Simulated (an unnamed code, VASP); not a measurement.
# One calculation of Zn2SnO, two programs

INCAR

```
PREC = Accurate
ENCUT = 600
EDIFF = 1E-7
ISMEAR = 0
SIGMA = 0.1
LREAL = F
LASPH = T
NELM = 120
ALGO = Normal
ISIF = 3
LWAVE = F
LCHARG = F
GGA = PE
IBRION = 2
NSW = 100
EDIFFG = -0.01
GGA_COMPAT = F
NELMIN = 4
```

Contents of KPOINTS:

```
regular mesh
0
Gamma
  12 12 8
```

POSCAR

```
Zn2SnO
1.0
    4.2327096608      0.0000000000      0.0000000000
   -2.1163548304      3.6656340931      0.0000000000
    0.0000000000      0.0000000000      5.4783788046
Zn Sn O
2 1 1
Direct
    0.0000000000      0.0000000000      0.0000000000
    0.3333333333      0.6666666667      0.5000000000
    0.3333333333      0.6666666667      0.0000000000
    0.6666666667      0.3333333333      0.5000000000
```

Input for the unnamed code:

```yaml
crystal:
  lattice:
    - [4.2327096608, 0.0, 0.0]
    - [-2.1163548304, 3.6656340931, 0.0]
    - [0.0, 0.0, 5.4783788046]
  atoms:
    - { symbol: Zn, position: [0.0, 0.0, 0.0] }
    - { symbol: Zn, position: [0.3333333333, 0.6666666667, 0.5] }
    - { symbol: Sn, position: [0.3333333333, 0.6666666667, 0.0] }
    - { symbol: O, position: [0.6666666667, 0.3333333333, 0.5] }
basis:
  ecutwfc: 420
kpoints:
  mp_grid: { grid: [12, 12, 8] }
hamiltonian:
  xc: pbe
scf:
  occupations: { method: gaussian, width: 0.1 }
output:
  forces: true
  stress: true
  eigenvalues: true
  write_density: true
  write_potential: true
  elf: true
  volumetric_format: npy
relax:
  adjacent_minimum: "off"
  f_tol: 0.01
  max_steps: 80
  cell: { stress_tol: 0.05 }
```

Alike in both runs: task relaxation of cell and atoms; functional PBE; k mesh 12 × 12 × 8; occupations gaussian, width 0.1 eV; no spin polarisation.

|  | VASP | unnamed code |
| --- | --- | --- |
| version | VASP 6.6.1 | unnamed code |
| potentials or method | VASP PAW PBE potentials, release 64 (Zn, Sn_d, O) | scalar-relativistic, plane waves, PAW |
| plane-wave cutoff (eV) | 600 | 420 |
| valence electrons in the cell | 44 | 44 |

```tsv
	VASP	unnamed code	unnamed code less VASP
gap on the k mesh at the Fermi level, each at its own relaxed structure (eV)	none	none	-
relaxed volume (Å³/atom)	21.25	21.25	-0.005
relaxed length of the cell vector where the two differ most in proportion (Å)	5.498	5.504	+0.0062
```

A gap of «none» marks a metal or a gap that the smearing closes.

Run times:

- unnamed code: 263 s of wall time on 1 thread of an Intel Xeon at 2.5 GHz (Skylake/Cascade Lake), started by `dft run input.yaml --threads 1 --pin off --max-ram 2560MiB --backend cpu --events-out ev --progress --plain --runs-dir out`.

Each run was timed once on a host shared with other jobs, which can slow it. The unnamed code's time covers its whole relaxation, of 4 steps. The unnamed code was a development build.
